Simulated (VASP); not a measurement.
# AlGaAs2 (P-4m2) in VASP: notebook

AlGaAs2 is run at these levels: PBE; tasks: single point, relaxation of cell and atoms.

Program: VASP 6.6.1. These are calculated values, not measurements. Logs are shortened: lines on timing, memory, paths and dates and some standing lists are left out, and cuts for length are marked.

## (1) The cell of the first run

The structure is tetragonal, space group P-4m2 (No. 115). Conventional cell: a = 4.058 Å, b = 4.058 Å, c = 5.733 Å, α = 90.00°, β = 90.00°, γ = 90.00°. Al (site symmetry -4m2) has 4 As at 2.48 Å within 3.3 Å. Within 3.3 Å of Ga (site symmetry -4m2) lie 4 As at 2.49 Å. Within 3.3 Å of As (site symmetry 2mm) lie 2 Al at 2.48 Å and 2 Ga at 2.49 Å.

## (2) Single point, PBE

INCAR

```
SYSTEM = AlGaAs2
PREC = Accurate ; ENCUT = 520
EDIFF = 1E-7 ; ISMEAR = 0
SIGMA = 0.02 ; LREAL = .FALSE.
LASPH = .TRUE. ; NELM = 100
ALGO = Normal ; ISIF = 2
LWAVE = .FALSE. ; LCHARG = .FALSE.
GGA = PE ; NBANDS = 21
```

KPOINTS

```
regular mesh
0
G
  8 8 6
  0 0 0
```

POSCAR

```
AlGaAs2
1.0
    4.0583971217      0.0000000000      0.0000000000
    0.0000000000      4.0583971217      0.0000000000
    0.0000000000      0.0000000000      5.7334924334
Al Ga As
1 1 2
Direct
    0.5000000000      0.5000000000      0.5000000000
    0.0000000000      0.0000000000      0.0000000000
    0.5000000000      0.0000000000      0.2517070337
    0.0000000000      0.5000000000      0.7482929663
```

Potentials or basis: VASP PAW PBE potentials, release 64 (Al, Ga_d, As).

Command:

```
$ cat potpaw_PBE.64/Al/POTCAR potpaw_PBE.64/Ga_d/POTCAR potpaw_PBE.64/As/POTCAR > POTCAR
$ mpirun -np 1 vasp_std > vasp.out
```

OUTCAR:

```text
SYSTEM = AlGaAs2
   PREC = Accurate
   ENCUT = 520
   EDIFF = 1E-7
   ISMEAR = 0
   LREAL = .FALSE.
   LASPH = .TRUE.
   NELM = 100
   ISIF = 2
   GGA = PE

 ion  position               nearest neighbor table
   1  0.500  0.500  0.500-   3 2.48   4 2.48   3 2.48   4 2.48
   2  0.000  0.000  0.000-   3 2.49   4 2.49   4 2.49   3 2.49
   3  0.500  0.000  0.252-   1 2.48   1 2.48   2 2.49   2 2.49
   4  0.000  0.500  0.748-   1 2.48   1 2.48   2 2.49   2 2.49

  LATTYP: Found a simple tetragonal cell.
 ALAT       =     4.0583971217
 C/A-ratio  =     1.4127480041

  Lattice vectors:

 A1 = (   4.0583971217,   0.0000000000,   0.0000000000)
 A2 = (   0.0000000000,   4.0583971217,   0.0000000000)
 A3 = (   0.0000000000,   0.0000000000,   5.7334924334)

Analysis of symmetry for initial positions (statically):
=====================================================================
 Subroutine PRICEL returns:
 Original cell was already a primitive cell.

 Routine SETGRP: Setting up the symmetry group for a
 simple tetragonal supercell.

 Subroutine GETGRP returns: Found  8 space group operations
 (whereof  8 operations were pure point group operations)
 out of a pool of 16 trial point group operations.

The static configuration has the point symmetry D_2d.

Analysis of symmetry for dynamics (positions and initial velocities):
=====================================================================
 Subroutine PRICEL returns:
 Original cell was already a primitive cell.

 Routine SETGRP: Setting up the symmetry group for a
 simple tetragonal supercell.

 Subroutine GETGRP returns: Found  8 space group operations
 (whereof  8 operations were pure point group operations)
 out of a pool of 16 trial point group operations.

The dynamic configuration has the point symmetry D_2d.

 Subroutine INISYM returns: Found  8 space group operations
 (whereof  8 operations are pure point group operations),
 and found     1 'primitive' translations

----------------------------------------------------------------------------------------

                                     Primitive cell

  volume of cell :      94.4340

  direct lattice vectors                    reciprocal lattice vectors
     4.058397122  0.000000000  0.000000000     0.246402698  0.000000000  0.000000000
[... 82 lines left out ...]
   ISTART =      0    job   : 0-new  1-cont  2-samecut
   ICHARG =      2    charge: 1-file 2-atom 10-const
   ISPIN  =      1    spin polarized calculation?
   LNONCOLLINEAR =      F non collinear calculations
   LSORBIT =      F    spin-orbit coupling
   LASPH  =      T    aspherical Exc in radial PAW
   ENCUT  =  520.0 eV  38.22 Ry    6.18 a.u.   7.55  7.55 10.66*2*pi/ulx,y,z
   NELM   =    100;   NELMIN=  2; NELMDL= -5     # of ELM steps
   EDIFF  = 0.1E-06   stopping-criterion for ELM
   LREAL  =      F    real-space projection
   EDIFFG = 0.1E-05   stopping-criterion for IOM
   NSW    =      0    number of steps for IOM
   IBRION =     -1    ionic relax: 0-MD 1-quasi-New 2-CG
   NFREE  =      0    steps in history (QN), initial steepest desc. (CG)
   ISIF   =      2    stress and relaxation
   ISYM   =      2    0-nonsym 1-usesym 2-fastsym
   POTIM  = 0.5000    time-step for ionic-motion
   TEBEG  =    0.0;   TEEND  =   0.0 temperature during run
   PSTRESS=    0.0 pullay stress
   NELECT =      26.0000    total number of electrons
   NUPDOWN=      -1.0000    fix difference up-down
   EMIN   =  10.00;   EMAX   =-10.00  energy-range for DOS
   EFERMI =   0.00;   METHOD = LEGACY
   ISMEAR =     0;   SIGMA  =   0.02  broadening in eV -4-tet -1-fermi 0-gaus
   EFERMI_NEDOS =   21; number of points for ismear=-14 and -15
   IALGO  =     38    algorithm
   IMIX   =      4    mixing-type and parameters
     AMIX     =   0.40;   BMIX     =  1.00
     AMIX_MAG =   1.60;   BMIX_MAG =  1.00
  volume/ion in A,a.u.               =      23.61       159.32
  Fermi-wavevector in a.u.,A,eV,Ry     =   1.065017  2.012590 15.432558  1.134261
  Thomas-Fermi vector in A             =   2.200555
   LORBIT       =      0    0 simple, 1 ext, 2 COOP (PROOUT), +10 PAW based schemes
   GGA     = PE    functional components
   LHFCALC =     F    Hartree Fock is set to
   AEXX    =    0.0000 exact exchange contribution
   IVDW    =     0    specifies the selected vdW correction
   LEPSILON=     F    determine dielectric tensor
   LRPA    =     F    only Hartree local field effects (RPA)
 non-spin polarized calculation
 Gauss-broadening in eV      SIGMA  =   0.02
  energy-cutoff  :      520.00
  volume of cell :       94.43
 maximum number of plane-waves:      2569
   NGX = 15   NGY = 15   NGZ = 21

 number of electron      26.0000023 magnetization

 Free energy of the ion-electron system (eV)
  ---------------------------------------------------
  ext. energy  EPLUGINS =         0.00000000
  ---------------------------------------------------
  free energy    TOTEN  =       -17.64897932 eV

  energy without entropy =      -17.64897932  energy(sigma->0) =      -17.64897932

 E-fermi :   3.6795     XC(G=0):  -9.1389

 val. band max:        3.5334195505   @ k =   0.0000   0.0000   0.0000
 cond. band min:       4.3968237309   @ k =   0.0000   0.0000   0.0000
 fundamental gap:      0.8634041804
 Fermi energy:         3.6794511838

 k-point     1 :       0.0000    0.0000    0.0000
  band No.  band energies     occupation
      1     -11.0599      2.00000
      2     -10.9946      2.00000
      3     -10.9946      2.00000
      4     -10.9580      2.00000
      5     -10.9416      2.00000
      6      -8.4964      2.00000
[... 565 lines left out ...]
     20       9.9336      0.00000
     21      10.2792      0.00000

 [... further k-points ...]
[... 5 lines left out ...]
  --------------------------------------------------------------------------------------
  -------------------------------------------------------------------------------------
  Total        0.1004296      0.1004296      0.0771305      0.0000000      0.0000000      0.0000000
  in kB        1.7039001      1.7039001      1.3086044      0.0000000      0.0000000      0.0000000
  external PRESSURE =       1.5721348 kB  Pullay stress =       0.0000000 kB

 VOLUME and BASIS-vectors are now :
 -----------------------------------------------------------------------------
  energy-cutoff  :      520.00
  volume of cell :       94.43
      direct lattice vectors                 reciprocal lattice vectors
     4.058397122  0.000000000  0.000000000     0.246402698  0.000000000  0.000000000
     0.000000000  4.058397122  0.000000000     0.000000000  0.246402698  0.000000000
     0.000000000  0.000000000  5.733492433     0.000000000  0.000000000  0.174413765

 POSITION                                       TOTAL-FORCE (eV/Angst)
 -----------------------------------------------------------------------------------
      2.02920      2.02920      2.86675        -0.000000     -0.000000      0.000000
      0.00000      0.00000      0.00000         0.000000      0.000000      0.000000
      2.02920      0.00000      1.44316        -0.000000      0.000000     -0.005883
      0.00000      2.02920      4.29033        -0.000000      0.000000      0.005883
 -----------------------------------------------------------------------------------
    total drift:                                0.000000     -0.000000     -0.000000

  FREE ENERGIE OF THE ION-ELECTRON SYSTEM (eV)
  ---------------------------------------------------
  free  energy   TOTEN  =       -17.6489793173 eV

  energy  without entropy=      -17.6489793173  energy(sigma->0) =      -17.64897932
```

stdout:

```text
POSCAR found type information on POSCAR AlGaAs
 POSCAR found :  3 types and       4 ions
 scaLAPACK will be used
 LDA part: xc-table for (Slater+PW92), standard interpolation
 POSCAR, INCAR and KPOINTS ok, starting setup
 FFT: planning ... GRIDC
 FFT: planning ... GRID_SOFT
 FFT: planning ... GRID
 WAVECAR not read
 entering main loop
```

It took 2.3 min on 1 thread of Intel Xeon Platinum 8488C (Sapphire Rapids), shared host; peak memory 0.27 GiB.

What came out:

* Free energy: -17.6490 eV
* Pressure: 0.2 GPa
* Largest force: 0.006 eV/Å
* Band gap on the k mesh: 0.86 eV

Forces in eV/Å, atoms in the order of the input:
```
Al   0.000  0.000  0.000
Ga   0.000  0.000  0.000
As   0.000  0.000 -0.006
As   0.000  0.000  0.006
```

## (3) Relaxation of cell and atoms, PBE

INCAR

```
SYSTEM = AlGaAs2
PREC = Accurate
ENCUT = 600
EDIFF = 1E-6
ISMEAR = 0
SIGMA = 0.02
LREAL = .FALSE.
LASPH = .TRUE.
NELM = 100
ALGO = Normal
ISIF = 3
LWAVE = .FALSE.
LCHARG = .FALSE.
GGA = PE
IBRION = 2
NSW = 100
EDIFFG = -0.01
```

KPOINTS is that of step 2.

POSCAR

```
AlGaAs2
1.0
    4.0791029687      0.0000000000      0.0000000000
    0.0000000000      4.0791029687      0.0000000000
    0.0000000000      0.0000000000      5.6721091306
Al Ga As
1 1 2
Direct
    0.5000000000      0.5000000000      0.5000000000
    0.0000000000      0.0000000000      0.0000000000
    0.5000000000      0.0000000000      0.2519632647
    0.0000000000      0.5000000000      0.7480367353
```

Potentials or basis: VASP PAW PBE potentials, release 64 (Al, Ga_d, As).

Command:

```
$ cat potpaw_PBE.64/Al/POTCAR potpaw_PBE.64/Ga_d/POTCAR potpaw_PBE.64/As/POTCAR > POTCAR
$ mpirun -np 1 vasp_std > vasp.out
```

Wall time 4.8 min (1 thread of Intel Xeon Platinum 8488C (Sapphire Rapids), shared host); peak memory 0.34 GiB.

It converged, with:

| Quantity | Value |
| --- | --- |
| Free energy | -17.6489 eV |
| Relaxed volume | 23.65 Å³/atom |
| Relaxed cell | a = 4.060 Å, b = 4.060 Å, c = 5.739 Å, α = 90.00°, β = 90.00°, γ = 90.00° |
| Space group after relaxing (to 0.1 Å) | P-4m2 (No. 115) |
| Energy gained by relaxing | 0.7 meV/atom |
| Ionic steps | 4 |
| Pressure after relaxing | 0.0 GPa |
| Largest force after relaxing | 0.004 eV/Å |
| Band gap on the k mesh | 0.85 eV |

Forces in eV/Å, atoms in the order of the input:
```
Al   0.000  0.000  0.000
Ga   0.000  0.000  0.000
As   0.000  0.000 -0.004
As   0.000  0.000  0.004
```

The path:
| step | energy change (eV) | largest force (eV/Å) | pressure (GPa) | volume (Å³) |
| --- | --- | --- | --- | --- |
| 1 | 0.0000 | 0.0106 | 0.18 | 94.38 |
| 2 | -0.0017 | 0.0080 | -0.06 | 94.74 |
| 3 | -0.0021 | 0.0057 | -0.27 | 95.05 |
| 4 | -0.0026 | 0.0041 | 0.03 | 94.62 |

Final structure:
```yaml
crystal:
  lattice:
    - [4.06049, 0.00000, 0.00000]
    - [0.00000, 4.06049, 0.00000]
    - [0.00000, 0.00000, 5.73878]
  atoms:
    - { symbol: Al, position: [0.50000, 0.50000, 0.50000] }
    - { symbol: Ga, position: [0.00000, 0.00000, 0.00000] }
    - { symbol: As, position: [0.50000, 0.00000, 0.25169] }
    - { symbol: As, position: [0.00000, 0.50000, 0.74831] }
```

Levels at points of the mesh, in eV from the valence-band top:
```
           k point  band 10  band 11  band 12  band 13  band 14  band 15  band 16  band 17
(0.00, 0.00, 0.00)    -2.30    -0.04     0.00     0.00     0.85     1.59     2.11     3.97
(0.50, 0.00, 0.00)    -2.96    -2.94    -1.05    -0.96     2.84     3.11     5.49     5.62
(0.50, 0.50, 0.00)    -2.30    -2.29    -2.29    -2.29     1.49     1.53     1.53     2.47
(0.00, 0.00, 0.50)    -1.52    -1.52    -1.34    -1.34     2.04     2.48     3.39     3.47
(0.50, 0.00, 0.50)    -1.00    -0.97    -0.89    -0.87     0.97     1.91     4.46     4.49
(0.50, 0.50, 0.50)    -3.24    -3.09    -2.90    -2.90     4.47     4.47     4.58     5.26
```

A k mesh can miss the band edges.
